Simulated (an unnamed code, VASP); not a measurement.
## Two plane-wave programs on Zn

```
CELL_PARAMETERS angstrom
2.55821 0.00000 0.00000
-1.27910 2.21547 0.00000
0.00000 0.00000 5.34244
ATOMIC_POSITIONS crystal
Zn 0.33333 0.66667 0.25000
Zn 0.66667 0.33333 0.75000
```

Change from the starting cell: strain -0.040 along x and y, +0.080 along z, atoms carried along.

Alike in both runs: task single point; functional PBE; k mesh 24 × 24 × 10; occupations gaussian, width 0.15 eV; no spin polarisation.

|  | VASP | unnamed code |
| --- | --- | --- |
| version | VASP 6.6.1 | unnamed code |
| potentials or method | VASP PAW PBE potentials, release 64 (Zn) | scalar-relativistic, plane waves, PAW |
| plane-wave cutoff (eV) | 520 | 420 |
| valence electrons in the cell | 24 | 24 |

|  | VASP | unnamed code | unnamed code less VASP |
| --- | --- | --- | --- |
| gap on the k mesh at the Fermi level (eV) | none | none | - |
| pressure (GPa) | 4.6 | 3.7 | -0.86 |
| traceless stress, the component that is largest in VASP (GPa) | -4.21 | -3.95 | +0.253 |

A gap of «none» marks a metal or a gap that the smearing closes. With one functional, cell and mesh, what is left measures potentials, basis and numerics.

Cost of the runs:

- unnamed code: 7.5 s of wall time on 1 thread of an Arm Neoverse V2, started by `dft run input.yaml --threads 1 --pin off --max-ram 2560MiB --backend cpu --events-out ev --progress --plain --runs-dir out`.

Each run was timed once on a host shared with other jobs, which can slow it. A run may also have computed things that aren't shown. The unnamed code was a development build. These times show the scale of the cost.
